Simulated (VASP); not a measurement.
Write the native input for VASP 6.6.1 that does the following.

* Task: single point
* Functional: PBE
* Dispersion: D3(BJ)
* Potentials or basis: VASP PAW PBE potentials, release 64 (Hf_pv, S)
* Cutoff: 400 eV
* k mesh: 9 × 9 × 1
* Occupations: gaussian, width 0.05 eV
* Spin: no spin polarisation
* Dipole correction: yes
* Further INCAR settings: ALGO = Normal; EDIFF = 1e-06; NBANDS = 31; NELMDL = -8

The structure of HfS2 lies in POSCAR:

```
HfS2
1.0
    3.5128934841      0.0000000000      0.0000000000
   -1.7564467420      3.0422549980      0.0000000000
    0.0000000000      0.0000000000     23.7800055564
Hf S
2 4
Direct
    0.0000000000      0.0000000000      0.2552565169
    0.6666666667      1.3333333333      0.5866274562
    0.3333333333      0.6666666667      0.3212784270
    0.3333333333      0.6666666667      0.1892346068
    0.3333333333      0.6666666667      0.6526493663
    0.3333333333      0.6666666667      0.5206055461
```

The input as run:

INCAR

```
SYSTEM = HfS2
PREC = Accurate ; ENCUT = 400
EDIFF = 1E-6 ; ISMEAR = 0
SIGMA = 0.05 ; LREAL = .FALSE.
LASPH = .TRUE. ; NELM = 120
ALGO = Normal ; ISIF = 2
LWAVE = .FALSE. ; LCHARG = .TRUE.
LDIPOL = .TRUE. ; IDIPOL = 3
DIPOL = 0.5 0.5 0.421 ; GGA = PE
IVDW = 12 ; LELF = .TRUE.
LVHAR = .TRUE. ; LVACPOTAV = .TRUE.
NBANDS = 31 ; GGA_COMPAT = .FALSE.
NELMDL = -8
```

KPOINTS

```
Automatic mesh
0
G
  9 9 1
  0 0 0
```

Potentials or basis: VASP PAW PBE potentials, release 64 (Hf_pv, S).

Run with:

```sh
$ cat potpaw_PBE.64/Hf_pv/POTCAR potpaw_PBE.64/S/POTCAR > POTCAR
$ mpirun -np 1 vasp_std > vasp.out
```

Results of the run:

```
Largest force              : 0.068 eV/Å
Band gap on the k mesh     : 1.05 eV (least direct gap 1.39 eV)
Dispersion energy per atom : -0.251 eV
```

Caveat: spin-orbit coupling is left out, which moves the levels of the heavy elements.

Wall time 2.2 min on 1 thread of Intel Xeon 8481C, on a shared host, peak memory 0.3 GiB.
